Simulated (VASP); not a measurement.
# BN: relaxation of cell and atoms with PBE+D3(BJ)

The system is BN.

```
B N
1.0
     2.54000    0.00000    0.00000
    -1.27000    2.19970    0.00000
     0.00000    0.00000    6.59800
B N
2 2
Direct
  0.33333 0.66667 0.25000
  0.66667 0.33333 0.75000
  0.33333 0.66667 0.75000
  0.66667 0.33333 0.25000
```

| Quantity | Value |
| --- | --- |
| Program | VASP 6.6.1 |
| Task | relaxation of cell and atoms |
| Functional | PBE |
| Dispersion | D3(BJ) |
| Potentials or basis | VASP PAW PBE potentials, release 64 (B, N) |
| Cutoff | 600 eV |
| k mesh | 9 × 9 × 4 |
| Occupations | gaussian, width 0.1 eV |
| Spin | no spin polarisation |
| Dipole correction | no |
| Further INCAR settings | ALGO = Normal; EDIFF = 1e-07; IBRION = 2; EDIFFG = -0.05; NSW = 100; ISIF = 3 |

| Property | Result |
| --- | --- |
| Relaxed volume | 8.98 Å³/atom |
| Relaxed cell | a = 2.507 Å, b = 2.507 Å, c = 6.597 Å, α = 90.00°, β = 90.00°, γ = 120.00° |
| Space group after relaxing (to 0.1 Å) | P6_3/mmc (No. 194) |
| Energy gained by relaxing | 10.6 meV/atom |
| Ionic steps | 3 |
| Pressure after relaxing | -0.3 GPa |
| Band gap on the k mesh | 4.38 eV (least direct gap 4.63 eV) |
| Dispersion energy per atom | -0.142 eV |

Stress tensor (GPa, compression positive):
```
-0.34  0.00  0.00
 0.00 -0.34  0.00
 0.00  0.00 -0.19
```

Step by step:
| step | energy change (eV) | largest force (eV/Å) | pressure (GPa) | volume (Å³) |
| --- | --- | --- | --- | --- |
| 1 | 0.0000 | 0.0000 | -9.12 | 36.86 |
| 2 | 0.1178 | 0.0000 | 20.25 | 34.12 |
| 3 | -0.0423 | 0.0000 | -0.29 | 35.91 |

Final structure:
```cif
data_structure
_symmetry_space_group_name_H-M 'P 1'
_symmetry_Int_Tables_number 1
_cell_length_a 2.5071
_cell_length_b 2.5071
_cell_length_c 6.5972
_cell_angle_alpha 90.000
_cell_angle_beta 90.000
_cell_angle_gamma 120.000
_cell_volume 35.91
loop_
_atom_site_label
_atom_site_type_symbol
_atom_site_fract_x
_atom_site_fract_y
_atom_site_fract_z
_atom_site_occupancy
B1 B 0.33333 0.66667 0.25000 1
B2 B 0.66667 0.33333 0.75000 1
N1 N 0.33333 0.66667 0.75000 1
N2 N 0.66667 0.33333 0.25000 1
```

Levels at points of the mesh, in eV from the valence-band top:
```
           k point  band 6  band 7  band 8  band 9  band 10  band 11
(0.00, 0.00, 0.00)   -1.33   -1.29   -1.29    5.30    10.38    11.51
(0.00, 0.00, 0.50)   -1.31   -1.31   -1.31    7.70     7.70    11.58
```

Run time: 36 s on 1 thread of Intel Xeon 8481C, with other jobs on the host, peak memory 0.17 GiB.

A k mesh can miss the band edges. A hybrid or GW would open this gap; PBE tends to underestimate it.
